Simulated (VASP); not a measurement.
## Be: electric field gradients with PBE

Be:

```
Be
1.0
     3.74681    0.00000    0.00000
     0.00000    3.74681    0.00000
     0.00000    0.00000    2.34972
Be
4
Direct
  0.29741 0.29741 0.00000
  0.70259 0.70259 0.00000
  0.20259 0.79741 0.50000
  0.79741 0.20259 0.50000
```

This cell differs from its parent crystal: zz strain of +3 %.

* Program: VASP 6.6.1
* Task: electric field gradients
* Functional: PBE
* Potentials or basis: VASP PAW PBE potentials, release 64 (Be)
* Cutoff: 520 eV
* k mesh: 9 × 9 × 14
* Occupations: fermi-dirac, width 0.05 eV
* Spin: no spin polarisation
* Dipole correction: no
* Further INCAR settings: ALGO = Normal; EDIFF = 1e-08; NBANDS = 12

```
Pressure                                : -3.4 GPa
Largest force                           : 0.093 eV/Å
Band gap on the k mesh                  : zero (bands 4 and 5 overlap by 1.94 eV)
Largest electric field gradient by atom : Be +1.5 V/Å²
```

Forces in eV/Å, atoms in the order of the input:
```
Be  -0.065 -0.065  0.000
Be   0.065  0.065  0.000
Be   0.065 -0.065  0.000
Be  -0.065  0.065  0.000
```

Stress tensor (GPa, compression positive):
```
-1.31  0.00  0.00
 0.00 -1.31  0.00
 0.00  0.00 -7.51
```

Levels at points of the mesh, in eV from the Fermi level:
| k point | band 1 | band 2 | band 3 | band 4 | band 5 | band 6 | band 7 | band 8 | band 9 |
| --- | --- | --- | --- | --- | --- | --- | --- | --- | --- |
| (0.00, 0.00, 0.00) | -10.98 | -4.71 | -4.14 | -0.82 | -0.82 | 5.07 | 5.07 | 7.55 | 8.13 |
| (0.00, 0.00, 0.50) | -5.88 | -5.88 | 1.12 | 1.12 | 1.66 | 1.66 | 2.46 | 2.46 | 7.24 |

Electric field gradients, principal values (V/Å²):
```tsv
atom	least	middle	greatest (by size)
1 Be	-0.109	-1.439	1.549
2 Be	-0.109	-1.439	1.549
3 Be	-0.109	-1.439	1.549
4 Be	-0.109	-1.439	1.549
```

Wall time 44 s on 1 thread of AMD EPYC 7R43 64-Core Processor (Zen 3) (shared host), peak memory 0.12 GiB.

Caveat: the cell differs from its parent crystal (zz strain of +3 %); the stress differs along the axes, from -8 to -1 GPa; without QUAD_EFG the Cq values of the log hold for a quadrupole moment of 1 mb, not for the nuclei.
